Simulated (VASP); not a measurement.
# BAs (F-43m) in VASP: notebook

Aim: see how the results for BAs move with the level of theory and the settings. Levels: HF, PBE, PBE-based screened hybrid with 25 % exact exchange, PBE-based screened hybrid with 50 % exact exchange. Tasks: single point.

Program: VASP 6.6.1. These are calculated values, not measurements. Logs are shortened: lines on timing, memory, paths and dates and some standing lists are left out, and cuts for length are marked.

## Step 1: The cell of the first run

It takes space group F-43m (No. 216, cubic). The conventional cell has a = 4.777 Å, b = 4.777 Å, c = 4.777 Å, α = 90.00°, β = 90.00°, γ = 90.00°. B (site symmetry -43m) has 4 As at 2.07 Å within 2.7 Å. Within 2.7 Å of As (site symmetry -43m) lie 4 B at 2.07 Å.

## Step 2: Single point, HF

POSCAR

```
BAs
1.0
    0.0000000000      2.3885011289      2.3885011289
    2.3885011289      0.0000000000      2.3885011289
    2.3885011289      2.3885011289      0.0000000000
B As
1 1
Direct
    0.0000000000      0.0000000000      0.0000000000
    0.7500000000      0.7500000000      0.7500000000
```

INCAR.step1

```
SYSTEM = BAs
PREC = Accurate
ENCUT = 420
EDIFF = 1E-5
ISMEAR = 0
SIGMA = 0.05
LREAL = .False.
LASPH = .True.
NELM = 120
ALGO = Normal
ISIF = 2
LWAVE = .True.
NBANDS = 11
GGA = PE
GGA_COMPAT = .False.
```

INCAR.step2

```
SYSTEM = BAs
PREC = Accurate
ENCUT = 420
EDIFF = 1E-6
ISMEAR = 0
SIGMA = 0.05
LREAL = .False.
LASPH = .True.
NELM = 120
ALGO = Normal
ISIF = 2
LWAVE = .False.
LCHARG = .True.
GGA = PE
LHFCALC = .True.
AEXX = 1.0
ALDAC = 0.0
AGGAC = 0.0
PRECFOCK = Normal
LELF = .True.
LVHAR = .True.
NBANDS = 11
ISTART = 1
GGA_COMPAT = .False.
```

KPOINTS

```
regular mesh
0
Gamma
  4 4 4
  0 0 0
```

Potentials or basis: VASP PAW PBE potentials, release 64 (B, As).

On the command line:

```
$ cat potpaw_PBE.64/B/POTCAR potpaw_PBE.64/As/POTCAR > POTCAR
$ cp INCAR.step1 INCAR
$ mpirun -np 1 vasp_std > vasp.out
$ cp INCAR.step2 INCAR
$ mpirun -np 1 vasp_std > vasp.out
```

OUTCAR:

```text
SYSTEM = BAs
   PREC = Accurate
   ENCUT = 420
   EDIFF = 1E-6
   ISMEAR = 0
   LREAL = .False.
   LASPH = .True.
   NELM = 120
   ISIF = 2
   GGA = PE
   LHFCALC = .True.
   AEXX = 1.0
   PRECFOCK = Normal
   ISTART = 1

 ion  position               nearest neighbor table
   1  0.000  0.000  0.000-   2 2.07   2 2.07   2 2.07   2 2.07
   2  0.750  0.750  0.750-   1 2.07   1 2.07   1 2.07   1 2.07

  LATTYP: Found a face centered cubic cell.
 ALAT       =     4.7770022578

  Lattice vectors:

 A1 = (   0.0000000000,   2.3885011289,   2.3885011289)
 A2 = (   2.3885011289,   0.0000000000,   2.3885011289)
 A3 = (   2.3885011289,   2.3885011289,   0.0000000000)

Analysis of symmetry for initial positions (statically):
=====================================================================
 Subroutine PRICEL returns:
 Original cell was already a primitive cell.

 Routine SETGRP: Setting up the symmetry group for a
 face centered cubic supercell.

 Subroutine GETGRP returns: Found 24 space group operations
 (whereof 24 operations were pure point group operations)
 out of a pool of 48 trial point group operations.

The static configuration has the point symmetry T_d .

Analysis of symmetry for dynamics (positions and initial velocities):
=====================================================================
 Subroutine PRICEL returns:
 Original cell was already a primitive cell.

 Routine SETGRP: Setting up the symmetry group for a
 face centered cubic supercell.

 Subroutine GETGRP returns: Found 24 space group operations
 (whereof 24 operations were pure point group operations)
 out of a pool of 48 trial point group operations.

The dynamic configuration has the point symmetry T_d .

 Subroutine INISYM returns: Found 24 space group operations
 (whereof 24 operations are pure point group operations),
 and found     1 'primitive' translations

----------------------------------------------------------------------------------------

                                     Primitive cell

  volume of cell :      27.2525

  direct lattice vectors                    reciprocal lattice vectors
     0.000000000  2.388501129  2.388501129    -0.209336305  0.209336305  0.209336305
     2.388501129  0.000000000  2.388501129     0.209336305 -0.209336305  0.209336305
     2.388501129  2.388501129  0.000000000     0.209336305  0.209336305 -0.209336305

  length of vectors
[... 80 lines left out ...]
   ISMEAR =     0;   SIGMA  =   0.05  broadening in eV -4-tet -1-fermi 0-gaus
   EFERMI_NEDOS =   21; number of points for ismear=-14 and -15
   IALGO  =     38    algorithm
   IMIX   =      1    mixing-type and parameters
     AMIX     =   0.40;   BMIX     =  1.00
     AMIX_MAG =   1.60;   BMIX_MAG =  1.00
  volume/ion in A,a.u.               =      13.63        91.95
  Fermi-wavevector in a.u.,A,eV,Ry     =   1.088018  2.056056 16.106345  1.183783
  Thomas-Fermi vector in A             =   2.224190
   LORBIT       =      0    0 simple, 1 ext, 2 COOP (PROOUT), +10 PAW based schemes
   GGA     = PE    functional components
   LHFCALC =     T    Hartree Fock is set to
   PRECFOCK=normal    Normal, Fast or Accurate (Low or Medium for compatibility)
   ENCUT4O =  -1.0   cutoff for four orbital integrals eV
   NKREDX  =     1    reduce k-point grid by
   NKREDY  =     1    reduce k-point grid by
   NKREDZ  =     1    reduce k-point grid by
   AEXX    =    1.0000 exact exchange contribution
   HFSCREEN=    0.0000 screening length (either q_TF or 0.3 A-1)
   HFSCREENC=   0.0000 screening length for correlation (either q_TF or 0.3 A-1)
   ENCUTFOCK=  -1.0 apply spherical cutoff to Coloumb kernel
   IVDW    =     0    specifies the selected vdW correction
   LEPSILON=     F    determine dielectric tensor
   LRPA    =     F    only Hartree local field effects (RPA)
 non-spin polarized calculation
 Gauss-broadening in eV      SIGMA  =   0.05
  energy-cutoff  :      420.00
  volume of cell :       27.25
 maximum number of plane-waves:       544
 NGX is ok and might be reduce to    24

 number of electron       7.9999999 magnetization

 Free energy of the ion-electron system (eV)
  ---------------------------------------------------
  ext. energy  EPLUGINS =         0.00000000
  ---------------------------------------------------
  free energy    TOTEN  =       -19.89163772 eV

  energy without entropy =      -19.89163772  energy(sigma->0) =      -19.89163772

 E-fermi :   4.3119     XC(G=0):   0.0000

 val. band max:        3.9495117427   @ k =   0.0000   0.0000   0.0000
 cond. band min:      11.9501306078   @ k =   0.5000   0.5000   0.0000
 fundamental gap:      8.0006188651
 Fermi energy:         4.3119257245

 k-point     1 :       0.0000    0.0000    0.0000
  band No.  band energies     occupation
      1     -17.2861      2.00000
      2       3.9495      2.00000
      3       3.9495      2.00000
      4       3.9495      2.00000
      5      14.4269      0.00000
      6      14.4269      0.00000
      7      14.4269      0.00000
      8      17.3457      0.00000
      9      21.6978      0.00000
     10      25.0946      0.00000
     11      25.0946      0.00000
[... 85 lines left out ...]
 k-point     8 :      -0.2500    0.5000    0.2500
  band No.  band energies     occupation
      1     -10.9382      2.00000
      2      -7.4901      2.00000
      3      -3.0045      2.00000
      4      -2.6497      2.00000
      5      16.6153      0.00000
      6      18.0468      0.00000
      7      18.5140      0.00000
      8      19.2376      0.00000
      9      25.9215      0.00000
     10      29.0345      0.00000
     11      29.2475      0.00000

------------------------ aborting loop because EDIFF is reached ----------------------------------------

  FORCE on cell =-STRESS in cart. coord.  units (eV):
  Direction    XX          YY          ZZ          XY          YZ          ZX
  --------------------------------------------------------------------------------------
  -------------------------------------------------------------------------------------
  Total        0.4243942      0.4243942      0.4243942      0.0000000      0.0000000      0.0000000
  in kB       24.9501781     24.9501781     24.9501781      0.0000000      0.0000000      0.0000000
  external PRESSURE =      24.9501781 kB  Pullay stress =       0.0000000 kB

 VOLUME and BASIS-vectors are now :
 -----------------------------------------------------------------------------
  energy-cutoff  :      420.00
  volume of cell :       27.25
      direct lattice vectors                 reciprocal lattice vectors
     0.000000000  2.388501129  2.388501129    -0.209336305  0.209336305  0.209336305
     2.388501129  0.000000000  2.388501129     0.209336305 -0.209336305  0.209336305
     2.388501129  2.388501129  0.000000000     0.209336305  0.209336305 -0.209336305

 POSITION                                       TOTAL-FORCE (eV/Angst)
 -----------------------------------------------------------------------------------
      0.00000      0.00000      0.00000         0.000000      0.000000      0.000000
      3.58275      3.58275      3.58275        -0.000000     -0.000000     -0.000000
 -----------------------------------------------------------------------------------
    total drift:                               -0.000001     -0.000001     -0.000001

  FREE ENERGIE OF THE ION-ELECTRON SYSTEM (eV)
  ---------------------------------------------------
  free  energy   TOTEN  =       -19.8916377230 eV

  energy  without entropy=      -19.8916377230  energy(sigma->0) =      -19.89163772
```

OUTCAR.step1:

```text
SYSTEM = BAs
   PREC = Accurate
   ENCUT = 420
   EDIFF = 1E-5
   ISMEAR = 0
   LREAL = .False.
   LASPH = .True.
[... 315 lines left out ...]
      0.00000      0.00000      0.00000        -0.000000     -0.000000     -0.000000
      3.58275      3.58275      3.58275         0.000000      0.000000      0.000000
 -----------------------------------------------------------------------------------
    total drift:                               -0.000000     -0.000000     -0.000000

  FREE ENERGIE OF THE ION-ELECTRON SYSTEM (eV)
  ---------------------------------------------------
  free  energy   TOTEN  =       -11.2272106202 eV

  energy  without entropy=      -11.2272106202  energy(sigma->0) =      -11.22721062
```

It took 92 s on 1 thread of Intel Xeon 8481C, shared host; peak memory 0.14 GiB.

What came out:

| Property | Result |
| --- | --- |
| Free energy | -19.8916 eV |
| Pressure | 2.5 GPa |
| Band gap on the k mesh | 8.00 eV (least direct gap 10.48 eV) |

Levels at points of the mesh, in eV from the valence-band top:
| k point | band 1 | band 2 | band 3 | band 4 | band 5 | band 6 | band 7 | band 8 | band 9 |
| --- | --- | --- | --- | --- | --- | --- | --- | --- | --- |
| (0.00, 0.00, 0.00) | -21.24 | 0.00 | 0.00 | 0.00 | 10.48 | 10.48 | 10.48 | 13.40 | 17.75 |
| (0.50, 0.00, 0.00) | -17.17 | -11.97 | -2.37 | -2.37 | 10.08 | 12.24 | 12.24 | 17.27 | 22.02 |
| (0.50, 0.50, 0.00) | -15.11 | -11.98 | -5.37 | -5.37 | 8.00 | 8.23 | 21.31 | 21.31 | 22.89 |

Caveat: the k points lie up to 0.57 Å⁻¹ apart; the PAW data sets were made with another functional, which shifts forces and pressure a little. A k mesh can miss the band edges.

## Step 3: Single point, PBE

INCAR

```
SYSTEM = BAs
PREC = Accurate ; ENCUT = 500
EDIFF = 1E-6 ; ISMEAR = 0
SIGMA = 0.05 ; LREAL = .False.
LASPH = .True. ; NELM = 120
ALGO = Normal ; ISIF = 2
LWAVE = .False. ; LCHARG = .False.
GGA = PE ; NBANDS = 11
GGA_COMPAT = .False.
```

KPOINTS is that of step 2.

POSCAR is that of step 2.

Potentials or basis: VASP PAW PBE potentials, release 64 (B, As).

On the command line:

```
$ cat potpaw_PBE.64/B/POTCAR potpaw_PBE.64/As/POTCAR > POTCAR
$ mpirun -np 1 vasp_std > vasp.out
```

OUTCAR:

```text
SYSTEM = BAs
   PREC = Accurate
   ENCUT = 500
   EDIFF = 1E-6
   ISMEAR = 0
   LREAL = .False.
   LASPH = .True.
   NELM = 120
   ISIF = 2
   GGA = PE

 ion  position               nearest neighbor table
   1  0.000  0.000  0.000-   2 2.07   2 2.07   2 2.07   2 2.07
   2  0.750  0.750  0.750-   1 2.07   1 2.07   1 2.07   1 2.07

  LATTYP: Found a face centered cubic cell.
 ALAT       =     4.7770022578

  Lattice vectors:

 A1 = (   0.0000000000,   2.3885011289,   2.3885011289)
[... 279 lines left out ...]

------------------------ aborting loop because EDIFF is reached ----------------------------------------

  FORCE on cell =-STRESS in cart. coord.  units (eV):
  Direction    XX          YY          ZZ          XY          YZ          ZX
  --------------------------------------------------------------------------------------
  -------------------------------------------------------------------------------------
  Total        0.6862918      0.6862918      0.6862918      0.0000000      0.0000000     -0.0000000
  in kB       40.3471670     40.3471670     40.3471670      0.0000000      0.0000000     -0.0000000
  external PRESSURE =      40.3471670 kB  Pullay stress =       0.0000000 kB

 VOLUME and BASIS-vectors are now :
 -----------------------------------------------------------------------------
  energy-cutoff  :      500.00
  volume of cell :       27.25
      direct lattice vectors                 reciprocal lattice vectors
     0.000000000  2.388501129  2.388501129    -0.209336305  0.209336305  0.209336305
     2.388501129  0.000000000  2.388501129     0.209336305 -0.209336305  0.209336305
     2.388501129  2.388501129  0.000000000     0.209336305  0.209336305 -0.209336305

 POSITION                                       TOTAL-FORCE (eV/Angst)
 -----------------------------------------------------------------------------------
      0.00000      0.00000      0.00000         0.000000     -0.000000      0.000000
      3.58275      3.58275      3.58275        -0.000000      0.000000     -0.000000
 -----------------------------------------------------------------------------------
    total drift:                                0.000000      0.000000      0.000000

  FREE ENERGIE OF THE ION-ELECTRON SYSTEM (eV)
  ---------------------------------------------------
  free  energy   TOTEN  =       -11.2274961185 eV

  energy  without entropy=      -11.2274961185  energy(sigma->0) =      -11.22749612
```

stdout:

```text
POSCAR found type information on POSCAR B As
 POSCAR found :  2 types and       2 ions
 scaLAPACK will be used
 LDA part: xc-table for (Slater+PW92), standard interpolation
 POSCAR, INCAR and KPOINTS ok, starting setup
 FFT: planning ... GRIDC
 FFT: planning ... GRID_SOFT
 FFT: planning ... GRID
 WAVECAR not read
 entering main loop
```

It took 5.3 s on 1 thread of Intel Xeon 8481C, shared host; peak memory 0.15 GiB.

What came out:

* Free energy: -11.2275 eV
* Pressure: 4.0 GPa
* Band gap on the k mesh: 1.41 eV (least direct gap 3.26 eV)

Caveat: the k points lie up to 0.57 Å⁻¹ apart. A k mesh can miss the band edges.

(Part 1 of 2 ends here.)
